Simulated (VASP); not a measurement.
# CoC18 in VASP: relaxation of the atoms with PBE

Aim: the relaxation of the atoms of CoC18 with PBE.

Program: VASP 6.6.1. These are calculated values, not measurements. Logs are shortened: lines on timing, memory, paths and dates and some standing lists are left out, and cuts for length are marked.

### Step 1. The cell of the first run

The cell holds a slab with vacuum, 19 atoms: a = 7.398 Å, b = 7.398 Å, c = 11.000 Å, α = 90.00°, β = 90.00°, γ = 120.00°.

### Step 2. Relaxation of the atoms, PBE, collinear spin, ferromagnetic start

Input file INCAR:

```
SYSTEM = CoC18
ALGO     = Normal         ! electronic algorithm
EDIFF    = 1E-7           ! SCF threshold, eV
EDIFFG   = -0.08          ! ionic threshold
ENCUT    = 520            ! plane-wave cutoff, eV
GGA      = PE             ! functional
IBRION   = 2              ! ionic algorithm
ISIF     = 2              ! what is computed and relaxed
ISMEAR   = -1             ! smearing method
ISPIN    = 2              ! spin polarisation
LASPH    = .True.         ! aspherical terms in the spheres
LCHARG   = .False.        ! write CHGCAR
LMAXMIX  = 4              ! l up to which the mixer works
LORBIT   = 11             ! projections on sites
LREAL    = Auto         
LWAVE    = .False.        ! write WAVECAR
MAGMOM   = 0 0 0 0 0 0 0 0 0 0 0 0 0 0 0 0 0 0 1 ! initial moments
NELM     = 150            ! most SCF steps
NSW      = 45             ! ionic steps
PREC     = Accurate       ! precision mode
SIGMA    = 0.02           ! smearing width, eV
```

Input file KPOINTS:

```
k-points
0
Gamma
  2 2 1
  0 0 0
```

Input file POSCAR:

```
CoC18
1.0
    7.3980000000      0.0000000000      0.0000000000
   -3.6990000000      6.4068560000      0.0000000000
    0.0000000000      0.0000000000     11.0000000000
C Co
18 1
Direct
    0.0000000000      0.0000000000      0.0909091000
    0.2222222000      0.1111111000      0.0909091000
    0.0000000000      0.3333333000      0.0909091000
    0.2222222000      0.4444444000      0.0909091000
    0.0000000000      0.6666667000      0.0909091000
    0.2222222000      0.7777778000      0.0909091000
    0.3333333000      0.0000000000      0.0909091000
    0.5555556000      0.1111111000      0.0909091000
    0.3333333000      0.3333333000      0.0909091000
    0.5555556000      0.4444444000      0.0909091000
    0.3333333000      0.6666667000      0.0909091000
    0.5555556000      0.7777778000      0.0909091000
    0.6666667000      0.0000000000      0.0909091000
    0.8888889000      0.1111111000      0.0909091000
    0.6666667000      0.3333333000      0.0909091000
    0.8888889000      0.4444444000      0.0909091000
    0.6666667000      0.6666667000      0.0909091000
    0.8888889000      0.7777778000      0.0909091000
    0.4124450000      0.4905041000      0.2563636000
```

Potentials or basis: VASP PAW PBE potentials, release 64 (C, Co).

Run with:

```bash
$ cat potpaw_PBE.64/C/POTCAR potpaw_PBE.64/Co/POTCAR > POTCAR
$ mpirun -np 4 vasp_std > vasp.out
```

OUTCAR:

```text
SYSTEM = CoC18
   EDIFF = 1E-7
   EDIFFG = -0.08
   ENCUT = 520
   GGA = PE
   IBRION = 2
   ISIF = 2
   ISMEAR = -1
   ISPIN = 2
   LASPH = .True.
   LORBIT = 11
   LREAL = Auto
   NELM = 150
   NSW = 45
   PREC = Accurate

 ion  position               nearest neighbor table
   1  0.000  0.000  0.091-   2 1.42  14 1.42  18 1.42
   2  0.222  0.111  0.091-   1 1.42   7 1.42   9 1.42
   3  0.000  0.333  0.091-   4 1.42  16 1.42  14 1.42
   4  0.222  0.444  0.091-   3 1.42   9 1.42  11 1.42  19 2.22
   5  0.000  0.667  0.091-   6 1.42  18 1.42  16 1.42
   6  0.222  0.778  0.091-   5 1.42  11 1.42   7 1.42
   7  0.333  0.000  0.091-   2 1.42   6 1.42   8 1.42
   8  0.556  0.111  0.091-  13 1.42  15 1.42   7 1.42
   9  0.333  0.333  0.091-   4 1.42   2 1.42  10 1.42  19 2.08
  10  0.556  0.444  0.091-  15 1.42   9 1.42  17 1.42  19 2.22
  11  0.333  0.667  0.091-   6 1.42  12 1.42   4 1.42  19 2.47
  12  0.556  0.778  0.091-  17 1.42  13 1.42  11 1.42  19 2.59
  13  0.667  0.000  0.091-  14 1.42   8 1.42  12 1.42
  14  0.889  0.111  0.091-  13 1.42   1 1.42   3 1.42
  15  0.667  0.333  0.091-  16 1.42  10 1.42   8 1.42
  16  0.889  0.444  0.091-  15 1.42   3 1.42   5 1.42
  17  0.667  0.667  0.091-  18 1.42  12 1.42  10 1.42  19 2.47
  18  0.889  0.778  0.091-  17 1.42   5 1.42   1 1.42
  19  0.412  0.491  0.256-   9 2.08  10 2.22   4 2.22  17 2.47  11 2.47  12 2.59

  LATTYP: Found a hexagonal cell.
 ALAT       =     7.3980000000
 C/A-ratio  =     1.4868883482

  Lattice vectors:

 A1 = (   7.3980000000,   0.0000000000,   0.0000000000)
 A2 = (  -3.6990000000,   6.4068560000,   0.0000000000)
 A3 = (   0.0000000000,   0.0000000000,  11.0000000000)

Analysis of symmetry for initial positions (statically):
=====================================================================
 Subroutine PRICEL returns:
 Original cell was already a primitive cell.

 Routine SETGRP: Setting up the symmetry group for a
 hexagonal supercell.

 Subroutine GETGRP returns: Found  1 space group operations
 (whereof  1 operations were pure point group operations)
 out of a pool of 24 trial point group operations.

The static configuration has the point symmetry C_1 .

Analysis of symmetry for dynamics (positions and initial velocities):
=====================================================================
 Subroutine PRICEL returns:
 Original cell was already a primitive cell.

 Routine SETGRP: Setting up the symmetry group for a
 hexagonal supercell.

[... 167 lines left out ...]
 NGX is ok and might be reduce to    56

--------------------------------------- Ionic step        1  -------------------------------------------

 number of electron      81.0000004 magnetization       2.7046532

 Free energy of the ion-electron system (eV)
  ---------------------------------------------------
  ext. energy  EPLUGINS =         0.00000000
  ---------------------------------------------------
  free energy    TOTEN  =      -168.58917359 eV

  energy without entropy =     -168.57132604  energy(sigma->0) =     -168.58024981

------------------------ aborting loop EDIFF was not reached (unconverged)  ----------------------------

  FORCE on cell =-STRESS in cart. coord.  units (eV):
  Direction    XX          YY          ZZ          XY          YZ          ZX
  --------------------------------------------------------------------------------------
  -------------------------------------------------------------------------------------
  Total        3.5705901      3.5462862     -3.4523571      0.0842110      0.8715790      0.0328348
  in kB       10.9723234     10.8976382    -10.6089967      0.2587782      2.6783380      0.1009003
  external PRESSURE =       3.7536550 kB  Pullay stress =       0.0000000 kB
[... 140 lines left out ...]
  FREE ENERGIE OF THE ION-ELECTRON SYSTEM (eV)
  ---------------------------------------------------
  free  energy   TOTEN  =      -168.6443349203 eV

  energy  without entropy=     -168.6271774743  energy(sigma->0) =     -168.63575620

[... ionic steps 4 to 25 ...]

--------------------------------------- Ionic step       26  -------------------------------------------

 number of electron      81.0000000 magnetization       1.8549594

------------------------ aborting loop because EDIFF is reached ----------------------------------------
[... 101 lines left out ...]
--------------------------------------- Ionic step       28  -------------------------------------------

 number of electron      81.0000000 magnetization       1.8561279

 Free energy of the ion-electron system (eV)
  ---------------------------------------------------
  ext. energy  EPLUGINS =         0.00000000
  ---------------------------------------------------
  free energy    TOTEN  =      -168.96592917 eV

  energy without entropy =     -168.95584391  energy(sigma->0) =     -168.96088654

 E-fermi :  -0.4530     XC(G=0):  -4.2682

 val. band max:       -0.4847495507   @ k =   0.0000   0.0000   0.0000
 cond. band min:      -0.4471412121   @ k =   0.0000   0.5000   0.0000
 fundamental gap:      0.0376083386
 Fermi energy:        -0.4529948799

 spin component 1

 k-point     1 :       0.0000    0.0000    0.0000
  band No.  band energies     occupation
      1     -20.4930      1.00000
      2     -18.1910      1.00000
      3     -17.9470      1.00000
      4     -17.9468      1.00000
      5     -17.7661      1.00000
      6     -17.7015      1.00000
[... 209 lines left out ...]
     51       4.0169      0.00000
     52       4.2387      0.00000
 Fermi energy:        -0.4529948799

 spin component 2

 k-point     1 :       0.0000    0.0000    0.0000
  band No.  band energies     occupation
      1     -20.4656      1.00000
      2     -18.1700      1.00000
      3     -17.9175      1.00000
      4     -17.9158      1.00000
      5     -17.7379      1.00000
      6     -17.6689      1.00000
[... 255 lines left out ...]
  FREE ENERGIE OF THE ION-ELECTRON SYSTEM (eV)
  ---------------------------------------------------
  free  energy   TOTEN  =      -168.9659291679 eV

  energy  without entropy=     -168.9558439147  energy(sigma->0) =     -168.96088654

 reached required accuracy - stopping structural energy minimisation

 total charge

# of ion       s       p       d       tot
------------------------------------------
    1        0.862   1.797   0.000   2.659
    2        0.863   1.802   0.000   2.665
    3        0.863   1.801   0.000   2.664
    4        0.856   1.791   0.000   2.647
    5        0.862   1.797   0.000   2.659
    6        0.863   1.802   0.000   2.665
[... 11 lines left out ...]
   18        0.863   1.801   0.000   2.664
   19        0.256   0.323   7.627   8.207
--------------------------------------------------
tot         15.743  32.665   7.627  56.035

 magnetization (x)

# of ion       s       p       d       tot
------------------------------------------
    1        0.000   0.013   0.000   0.014
    2        0.001   0.013   0.000   0.014
    3        0.001   0.014   0.000   0.014
    4        0.001   0.008   0.000   0.009
    5        0.001   0.014   0.000   0.015
    6        0.001   0.014   0.000   0.014
[... 11 lines left out ...]
   18        0.001   0.014   0.000   0.015
   19        0.005   0.037   1.340   1.381
--------------------------------------------------
tot          0.017   0.246   1.340   1.602
```

Run time: 53 min. Hardware: 4 MPI ranks of Intel Xeon Platinum 8488C (Sapphire Rapids), shared host; peak memory 0.34 GiB.

Results:

| Quantity | Value |
| --- | --- |
| Free energy | -168.9659 eV |
| Energy gained by relaxing | 19.8 meV/atom |
| Ionic steps | 28 |
| Largest force after relaxing | 0.073 eV/Å |
| Net moment | 1.86 μB per cell |
| Site moments | C +0.01; Co +1.38 μB |
| Valence electrons inside the program's atomic spheres | C 2.66, 2.67, 2.65 (each value once); Co 8.21 |

Forces in eV/Å, atoms in the order of the input:
```
C   -0.001  0.007  0.054
C   -0.006  0.042  0.060
C    0.028  0.003  0.015
C   -0.009  0.018 -0.017
C    0.002  0.001 -0.073
C    0.007  0.000 -0.047
C    0.004  0.014  0.055
C   -0.009  0.015  0.012
C    0.003 -0.035  0.000
C    0.016  0.008 -0.019
C    0.017 -0.036 -0.011
C    0.009 -0.027 -0.019
C    0.004 -0.015 -0.072
C   -0.005  0.011  0.001
C   -0.032  0.004  0.024
C    0.003  0.029  0.053
C   -0.024 -0.018 -0.018
C   -0.009  0.003 -0.038
Co   0.000 -0.024  0.040
```

Step by step:
```
step  energy change (eV)  largest force (eV/Å)  pressure (GPa)
   1              0.0000                1.0263            0.38
   2             -0.0224                1.2109            1.02
   3             -0.0552                0.9915            0.95
   4             -0.1210                1.0980            1.08
   5             -0.1224                1.0502            1.11
   6             -0.1564                0.8622            1.21
   7             -0.1959                0.7866            1.46
   8             -0.2279                0.7265            1.48
   9             -0.2387                0.7438            1.51
  10             -0.2542                0.7002            1.48
  11             -0.2667                0.6244            1.46
  12             -0.2800                0.5742            1.43
  13             -0.3039                0.5226            1.37
  14             -0.3069                0.6005            1.35
  15             -0.3205                0.5475            1.34
  16             -0.3424                0.5697            1.33
  17             -0.3434                0.5736            1.33
  18             -0.3506                0.4981            1.35
  19             -0.3605                0.2731            1.42
  20             -0.3673                0.1839            1.46
  21             -0.3676                0.1757            1.48
  22             -0.3703                0.1282            1.50
  23             -0.3709                0.1690            1.51
  24             -0.3729                0.1148            1.52
  25             -0.3739                0.1197            1.53
  26             -0.3754                0.0821            1.53
  27             -0.3755                0.1020            1.53
  28             -0.3768                0.0735            1.52
```

Final structure:
```xyz
19
Lattice="7.3980 0.0000 0.0000 -3.6990 6.4069 0.0000 0.0000 0.0000 11.0000" Properties=species:S:1:pos:R:3 pbc="T T T"
C     3.7028    6.3823    1.0128
C     1.2334    0.6754    1.0024
C     6.1532    2.1061    1.0192
C    -0.0078    2.8204    0.9984
C     4.9320    4.2524    1.0386
C    -1.2455    4.9682    1.0338
C    -1.2361    6.3821    1.0130
C     3.7023    0.6918    1.0180
C     1.2330    2.1026    0.9881
C     2.4740    2.8204    0.9990
C    -0.0084    4.2557    1.0081
C     1.2329    4.9745    1.0084
C     1.2333    6.4001    1.0297
C     6.1626    0.6920    1.0190
C     3.7114    2.1060    1.0189
C     4.9322    2.8207    1.0247
C     2.4746    4.2556    1.0085
C     3.7116    4.9683    1.0335
Co    1.2332    3.5364    2.5458
```

Caveat: the k points lie up to 0.49 Å⁻¹ apart; there is no dipole correction, which matters where the two faces differ; the relaxation stopped at a loose force limit of 0.08 eV/Å, so its end isn't a converged minimum.
